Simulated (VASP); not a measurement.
# In3Sb (Fm-3m) in VASP: a series of runs

Runs on In3Sb. Level: PBEsol. Tasks: single point, relaxation of cell and atoms.

Program: VASP 6.6.1. These are calculated values, not measurements. Logs are shortened: lines on timing, memory, paths and dates and some standing lists are left out, and cuts for length are marked.

### 1 The cell of the first run

The structure is cubic, space group Fm-3m (No. 225). The conventional cell has a = 7.460 Å, b = 7.460 Å, c = 7.460 Å, α = 90.00°, β = 90.00°, γ = 90.00°. Within 4.2 Å of Sb (site symmetry m-3m) lie 14 In at 3.23 to 3.73 Å. Within 4.2 Å of In (site symmetry m-3m) lie 8 In at 3.23 Å and 6 Sb at 3.73 Å. In (site symmetry -43m) has 4 Sb at 3.23 Å and 10 In at 3.23 to 3.73 Å within 4.2 Å.

### 2 Single point, PBEsol

Input file INCAR:

```
SYSTEM = In3Sb
ALGO = Normal
EDIFF = 1E-6
ENCUT = 500
GGA = PS
GGA_COMPAT = .FALSE.
ISIF = 2
ISMEAR = -1
LASPH = .TRUE.
LCHARG = .FALSE.
LREAL = .FALSE.
LWAVE = .FALSE.
NBANDS = 30
NELM = 120
PREC = Accurate
SIGMA = 0.01
```

Input file KPOINTS:

```
k-points
0
G
  3 3 3
  0 0 0
```

Input file POSCAR:

```
In3Sb
1.0
    0.0000000000      3.7297833820      3.7297833820
    3.7297833820      0.0000000000      3.7297833820
    3.7297833820      3.7297833820      0.0000000000
Sb In
1 3
Direct
    0.0000000000      0.0000000000      0.0000000000
    0.5000000000      0.5000000000      0.5000000000
    0.2500000000      0.2500000000      0.2500000000
    0.7500000000      0.7500000000      0.7500000000
```

Potentials or basis: VASP PAW PBE potentials, release 64 (Sb, In_d).

Run with:

```console
cat potpaw_PBE.64/Sb/POTCAR potpaw_PBE.64/In_d/POTCAR > POTCAR
mpirun -np 1 vasp_std > vasp.out
```

OUTCAR:

```text
SYSTEM = In3Sb
   EDIFF = 1E-6
   ENCUT = 500
   GGA = PS
   ISIF = 2
   ISMEAR = -1
   LASPH = .TRUE.
   LREAL = .FALSE.
   NELM = 120
   PREC = Accurate

 ion  position               nearest neighbor table
   1  0.000  0.000  0.000-   4 3.23   4 3.23   4 3.23   3 3.23   3 3.23   3 3.23   4 3.23   3 3.23
                             2 3.73   2 3.73   2 3.73   2 3.73   2 3.73   2 3.73
   2  0.500  0.500  0.500-   3 3.23   3 3.23   3 3.23   4 3.23   4 3.23   4 3.23   4 3.23   3 3.23
                             1 3.73   1 3.73   1 3.73   1 3.73   1 3.73   1 3.73
   3  0.250  0.250  0.250-   1 3.23   1 3.23   1 3.23   2 3.23   2 3.23   2 3.23   2 3.23   1 3.23
                             4 3.73   4 3.73   4 3.73   4 3.73   4 3.73   4 3.73
   4  0.750  0.750  0.750-   2 3.23   2 3.23   2 3.23   1 3.23   1 3.23   1 3.23   2 3.23   1 3.23
                             3 3.73   3 3.73   3 3.73   3 3.73   3 3.73   3 3.73

  LATTYP: Found a face centered cubic cell.
 ALAT       =     7.4595667640

  Lattice vectors:

 A1 = (   0.0000000000,   3.7297833820,   3.7297833820)
 A2 = (   3.7297833820,   0.0000000000,   3.7297833820)
 A3 = (   3.7297833820,   3.7297833820,   0.0000000000)

Analysis of symmetry for initial positions (statically):
=====================================================================
 Subroutine PRICEL returns:
 Original cell was already a primitive cell.

 Routine SETGRP: Setting up the symmetry group for a
 face centered cubic supercell.

 Subroutine GETGRP returns: Found 48 space group operations
 (whereof 48 operations were pure point group operations)
 out of a pool of 48 trial point group operations.

The static configuration has the point symmetry O_h .

Analysis of symmetry for dynamics (positions and initial velocities):
=====================================================================
 Subroutine PRICEL returns:
 Original cell was already a primitive cell.

 Routine SETGRP: Setting up the symmetry group for a
 face centered cubic supercell.

 Subroutine GETGRP returns: Found 48 space group operations
 (whereof 48 operations were pure point group operations)
 out of a pool of 48 trial point group operations.

The dynamic configuration has the point symmetry O_h .

 Subroutine INISYM returns: Found 48 space group operations
 (whereof 48 operations are pure point group operations),
 and found     1 'primitive' translations

----------------------------------------------------------------------------------------

                                     Primitive cell
[... 74 lines left out ...]
   EDIFF  = 0.1E-05   stopping-criterion for ELM
   LREAL  =      F    real-space projection
   EDIFFG = 0.1E-04   stopping-criterion for IOM
   NSW    =      0    number of steps for IOM
   IBRION =     -1    ionic relax: 0-MD 1-quasi-New 2-CG
   NFREE  =      0    steps in history (QN), initial steepest desc. (CG)
   ISIF   =      2    stress and relaxation
   ISYM   =      2    0-nonsym 1-usesym 2-fastsym
   POTIM  = 0.5000    time-step for ionic-motion
   TEBEG  =    0.0;   TEEND  =   0.0 temperature during run
   PSTRESS=    0.0 pullay stress
   NELECT =      44.0000    total number of electrons
   NUPDOWN=      -1.0000    fix difference up-down
   EMIN   =  10.00;   EMAX   =-10.00  energy-range for DOS
   EFERMI =   0.00;   METHOD = LEGACY
   ISMEAR =    -1;   SIGMA  =   0.01  broadening in eV -4-tet -1-fermi 0-gaus
   EFERMI_NEDOS =   21; number of points for ismear=-14 and -15
   IALGO  =     38    algorithm
   IMIX   =      4    mixing-type and parameters
     AMIX     =   0.40;   BMIX     =  1.00
     AMIX_MAG =   1.60;   BMIX_MAG =  1.00
  volume/ion in A,a.u.               =      25.94       175.07
  Fermi-wavevector in a.u.,A,eV,Ry     =   1.229888  2.324151 20.580495  1.512624
  Thomas-Fermi vector in A             =   2.364758
   LORBIT       =      0    0 simple, 1 ext, 2 COOP (PROOUT), +10 PAW based schemes
   GGA     = PS    functional components
   LHFCALC =     F    Hartree Fock is set to
   AEXX    =    0.0000 exact exchange contribution
   IVDW    =     0    specifies the selected vdW correction
   LEPSILON=     F    determine dielectric tensor
   LRPA    =     F    only Hartree local field effects (RPA)
 non-spin polarized calculation
  energy-cutoff  :      500.00
  volume of cell :      103.77
 maximum number of plane-waves:      2685
 NGX is ok and might be reduce to    40

 number of electron      44.0000008 magnetization

 Free energy of the ion-electron system (eV)
  ---------------------------------------------------
  ext. energy  EPLUGINS =         0.00000000
  ---------------------------------------------------
  free energy    TOTEN  =       -12.89562403 eV

  energy without entropy =      -12.89562396  energy(sigma->0) =      -12.89562399

 E-fermi :   7.8781     XC(G=0): -10.4576

 val. band max:        7.7298477850   @ k =   0.3333   0.0000   0.0000
 cond. band min:       8.0067231565   @ k =   0.0000   0.0000   0.0000
 fundamental gap:      0.2768753716
 Fermi energy:         7.8780559339

 k-point     1 :       0.0000    0.0000    0.0000
  band No.  band energies     occupation
      1      -6.8645      2.00000
      2      -6.8645      2.00000
      3      -6.7914      2.00000
      4      -6.7914      2.00000
      5      -6.7914      2.00000
      6      -6.7823      2.00000
[... 121 lines left out ...]
     29      14.3860      0.00000
     30      14.8834      0.00000

------------------------ aborting loop because EDIFF is reached ----------------------------------------

  FORCE on cell =-STRESS in cart. coord.  units (eV):
  Direction    XX          YY          ZZ          XY          YZ          ZX
  --------------------------------------------------------------------------------------
  -------------------------------------------------------------------------------------
  Total       -0.0279598     -0.0279598     -0.0279598     -0.0000000      0.0000000      0.0000000
  in kB       -0.4316824     -0.4316824     -0.4316824     -0.0000000      0.0000000      0.0000000
  external PRESSURE =      -0.4316824 kB  Pullay stress =       0.0000000 kB

 VOLUME and BASIS-vectors are now :
 -----------------------------------------------------------------------------
  energy-cutoff  :      500.00
  volume of cell :      103.77
      direct lattice vectors                 reciprocal lattice vectors
     0.000000000  3.729783382  3.729783382    -0.134056043  0.134056043  0.134056043
     3.729783382  0.000000000  3.729783382     0.134056043 -0.134056043  0.134056043
     3.729783382  3.729783382  0.000000000     0.134056043  0.134056043 -0.134056043

 POSITION                                       TOTAL-FORCE (eV/Angst)
 -----------------------------------------------------------------------------------
      0.00000      0.00000      0.00000        -0.000000      0.000000      0.000000
      3.72978      3.72978      3.72978        -0.000000      0.000000      0.000000
      1.86489      1.86489      1.86489         0.000000      0.000000      0.000000
      5.59468      5.59468      5.59468        -0.000000     -0.000000     -0.000000
 -----------------------------------------------------------------------------------
    total drift:                               -0.000000     -0.000000      0.000000

  FREE ENERGIE OF THE ION-ELECTRON SYSTEM (eV)
  ---------------------------------------------------
  free  energy   TOTEN  =       -12.8956240253 eV

  energy  without entropy=      -12.8956239598  energy(sigma->0) =      -12.89562399
```

It took 31 s on 1 thread of Intel Xeon 8481C, shared host; peak memory 0.23 GiB.

Results:

* Free energy: -12.8956 eV
* Pressure: 0.0 GPa
* Band gap on the k mesh: zero (bands 22 and 23 overlap by 1.88 eV)

Caveat: the k points lie up to 0.49 Å⁻¹ apart, too coarse for converged energies and pressures of a metal; the PAW data sets were made with another functional, which shifts forces and pressure a little; spin-orbit coupling is left out, which moves the levels of the heavy elements.

### 3 Relaxation of cell and atoms, PBEsol

Input file INCAR:

```
SYSTEM = In3Sb
PREC = Accurate
ENCUT = 500
EDIFF = 1E-7
ISMEAR = -1
SIGMA = 0.01
LREAL = .False.
LASPH = .True.
NELM = 120
ALGO = Normal
ISIF = 3
LWAVE = .False.
LCHARG = .False.
GGA = PS
IBRION = 2
NSW = 80
EDIFFG = -0.03
GGA_COMPAT = .False.
NELMIN = 4
```

Input file KPOINTS:

```
Automatic mesh
0
Gamma
  3 3 3
  0 0 0
```

POSCAR is that of step 2.

Potentials or basis: VASP PAW PBE potentials, release 64 (Sb, In_d).

Run with:

```console
cat potpaw_PBE.64/Sb/POTCAR potpaw_PBE.64/In_d/POTCAR > POTCAR
mpirun -np 1 vasp_std > vasp.out
```

OUTCAR:

```text
SYSTEM = In3Sb
   PREC = Accurate
   ENCUT = 500
   EDIFF = 1E-7
   ISMEAR = -1
   LREAL = .False.
   LASPH = .True.
   NELM = 120
   ISIF = 3
   GGA = PS
   IBRION = 2
   NSW = 80
   EDIFFG = -0.03
   NELMIN = 4

 ion  position               nearest neighbor table
   1  0.000  0.000  0.000-   4 3.23   4 3.23   4 3.23   3 3.23   3 3.23   3 3.23   4 3.23   3 3.23
                             2 3.73   2 3.73   2 3.73   2 3.73   2 3.73   2 3.73
   2  0.500  0.500  0.500-   3 3.23   3 3.23   3 3.23   4 3.23   4 3.23   4 3.23   4 3.23   3 3.23
                             1 3.73   1 3.73   1 3.73   1 3.73   1 3.73   1 3.73
   3  0.250  0.250  0.250-   1 3.23   1 3.23   1 3.23   2 3.23   2 3.23   2 3.23   2 3.23   1 3.23
                             4 3.73   4 3.73   4 3.73   4 3.73   4 3.73   4 3.73
   4  0.750  0.750  0.750-   2 3.23   2 3.23   2 3.23   1 3.23   1 3.23   1 3.23   2 3.23   1 3.23
                             3 3.73   3 3.73   3 3.73   3 3.73   3 3.73   3 3.73

  LATTYP: Found a face centered cubic cell.
 ALAT       =     7.4595667640

  Lattice vectors:

 A1 = (   0.0000000000,   3.7297833820,   3.7297833820)
 A2 = (   3.7297833820,   0.0000000000,   3.7297833820)
 A3 = (   3.7297833820,   3.7297833820,   0.0000000000)
[... 160 lines left out ...]

 val. band max:        7.7298000074   @ k =   0.3333   0.0000   0.0000
 cond. band min:       8.0065354793   @ k =   0.0000   0.0000   0.0000
 fundamental gap:      0.2767354719
 Fermi energy:         7.8779423074

 k-point     1 :       0.0000    0.0000    0.0000
  band No.  band energies     occupation
      1      -6.8652      2.00000
      2      -6.8652      2.00000
      3      -6.7922      2.00000
      4      -6.7922      2.00000
      5      -6.7922      2.00000
      6      -6.7830      2.00000
[... 105 lines left out ...]
     25      10.0310      0.00000
     26      10.8756      0.00000

------------------------ aborting loop because EDIFF is reached ----------------------------------------

  FORCE on cell =-STRESS in cart. coord.  units (eV):
  Direction    XX          YY          ZZ          XY          YZ          ZX
  --------------------------------------------------------------------------------------
  -------------------------------------------------------------------------------------
  Total       -0.0004512     -0.0004512     -0.0004512      0.0000000      0.0000000     -0.0000000
  in kB       -0.0069664     -0.0069664     -0.0069664      0.0000000      0.0000000     -0.0000000
  external PRESSURE =      -0.0069664 kB  Pullay stress =       0.0000000 kB

 VOLUME and BASIS-vectors are now :
 -----------------------------------------------------------------------------
  energy-cutoff  :      500.00
  volume of cell :      103.77
      direct lattice vectors                 reciprocal lattice vectors
     0.000000000  3.729783382  3.729783382    -0.134056043  0.134056043  0.134056043
     3.729783382  0.000000000  3.729783382     0.134056043 -0.134056043  0.134056043
     3.729783382  3.729783382  0.000000000     0.134056043  0.134056043 -0.134056043

 POSITION                                       TOTAL-FORCE (eV/Angst)
 -----------------------------------------------------------------------------------
      0.00000      0.00000      0.00000         0.000000      0.000000      0.000000
      3.72978      3.72978      3.72978         0.000000      0.000000      0.000000
      1.86489      1.86489      1.86489        -0.000000     -0.000000     -0.000000
      5.59468      5.59468      5.59468        -0.000000      0.000000      0.000000
 -----------------------------------------------------------------------------------
    total drift:                               -0.000000     -0.000000      0.000000

  FREE ENERGIE OF THE ION-ELECTRON SYSTEM (eV)
  ---------------------------------------------------
  free  energy   TOTEN  =       -12.8956236522 eV

  energy  without entropy=      -12.8956235863  energy(sigma->0) =      -12.89562362

 reached required accuracy - stopping structural energy minimisation
```

CONTCAR:

```text
In3Sb
   1.00000000000000
     0.0000000000000000    3.7297833819999999    3.7297833819999999
     3.7297833819999999    0.0000000000000000    3.7297833819999999
     3.7297833819999999    3.7297833819999999    0.0000000000000000
  Sb              In
     1     3
Direct
     0.0000000000000000    0.0000000000000000    0.0000000000000000
     0.5000000000000000    0.5000000000000000    0.5000000000000000
     0.2500000000000000    0.2500000000000000    0.2500000000000000
     0.7500000000000000    0.7500000000000000    0.7500000000000000

  0.00000000E+00  0.00000000E+00  0.00000000E+00
  0.00000000E+00  0.00000000E+00  0.00000000E+00
  0.00000000E+00  0.00000000E+00  0.00000000E+00
  0.00000000E+00  0.00000000E+00  0.00000000E+00
```

Run time: 29 s. Hardware: 1 thread of AMD EPYC (Zen 3), shared host; peak memory 0.2 GiB.

Results:

```yaml
Free_energy: -12.8956 eV
Pressure_after_relaxing: 0.0 GPa
Band_gap_on_the_k_mesh: zero (bands 22 and 23 overlap by 1.88 eV)
```

Final structure:
```yaml
crystal:
  lattice:
    - [0.00000, 3.72978, 3.72978]
    - [3.72978, 0.00000, 3.72978]
    - [3.72978, 3.72978, 0.00000]
  atoms:
    - { symbol: Sb, position: [0.00000, 0.00000, 0.00000] }
    - { symbol: In, position: [0.50000, 0.50000, 0.50000] }
    - { symbol: In, position: [0.25000, 0.25000, 0.25000] }
    - { symbol: In, position: [0.75000, 0.75000, 0.75000] }
```

Levels at points of the mesh, in eV from the Fermi level:
```csv
k point,band 19,band 20,band 21,band 22,band 23,band 24,band 25,band 26
"(0.00, 0.00, 0.00)",-1.80,-1.80,-1.80,-0.37,-0.37,-0.37,0.13,0.74
```

Caveat: the k points lie up to 0.49 Å⁻¹ apart in the final cell, too coarse for converged energies and pressures of a metal; the relaxation stopped at its first step, so nothing moved; the PAW data sets were made with another functional, which shifts forces and pressure a little; spin-orbit coupling is left out, which moves the levels of the heavy elements.

The gap in the log of VASP goes by the Fermi energy; the results here count the filled bands.